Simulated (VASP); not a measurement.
Set up this calculation in VASP 6.6.1, as the native input.

```yaml
Task: single point
Functional: PBEsol
Potentials_or_basis: VASP PAW PBE potentials, release 64 (Al, Cl)
Cutoff: 520 eV
k_mesh: 2 × 4 × 1
Occupations: gaussian, width 0.05 eV
Spin: no spin polarisation
Dipole_correction: no
Further_INCAR_settings: LREAL = Auto; ALGO = Normal; EDIFF = 1e-06; NBANDS = 46
```

The structure of Al18Cl lies in POSCAR:

```
Al18Cl
1.0
   12.1500000000      0.0000000000      0.0000000000
    0.0000000000      5.7275650000      0.0000000000
    0.0000000000      0.0000000000     15.8637820000
Al Cl
18 1
Direct
    0.0000000000      0.0000000000      0.0630366706
    0.3333333333      0.0000000000      0.0630366706
    0.6666666667      0.0000000000      0.0630366706
    0.0000000000      0.4999999127      0.0630366706
    0.3333333333      0.4999999127      0.0630366706
    0.6666666667      0.4999999127      0.0630366706
    0.1666864198      0.2500926659      0.1524519185
    0.4997609877      0.2501061097      0.1530703712
    0.8333706173      0.2501439966      0.1537441702
    0.1693900412      0.7501377985      0.1520220714
    0.4972098765      0.7500855948      0.1524261995
    0.8333651029      0.7501402428      0.1549783021
    0.0026309465     -0.0024324473      0.2426356464
    0.3328937449      0.0181047269      0.2436943473
    0.6642465021     -0.0023599907      0.2427192330
    0.0026275720      0.5028115787      0.2426575832
    0.3328709465      0.4838227065      0.2435837179
    0.6642506996      0.5027244562      0.2427401612
    0.3328146502      0.7517241620      0.3595344414
```

One way to write it, as run:

INCAR

```
PREC = Accurate
ENCUT = 520
EDIFF = 1E-6
ISMEAR = 0
SIGMA = 0.05
LREAL = Auto
LASPH = True
NELM = 100
ALGO = Normal
ISIF = 2
LWAVE = False
LCHARG = True
GGA = PS
LELF = True
LVHAR = True
NBANDS = 46
```

KPOINTS

```
Automatic mesh
0
Gamma
  2 4 1
```

Potentials or basis: VASP PAW PBE potentials, release 64 (Al, Cl).

Launch:

```console
$ cat potpaw_PBE.64/Al/POTCAR potpaw_PBE.64/Cl/POTCAR > POTCAR
$ mpirun -np 1 vasp_std > vasp.out
```

It gave:

* Largest force: 0.374 eV/Å
* Band gap on the k mesh: zero (an odd number of electrons rules out a gap without spin polarisation)

Caveat: there is no dipole correction, which matters where the two faces differ; the PAW data sets were made with another functional, which shifts forces and pressure a little.

Wall time 9 min on 1 thread of AMD EPYC 7R13 Processor (Zen 3), with other jobs on the host, peak memory 0.97 GiB.
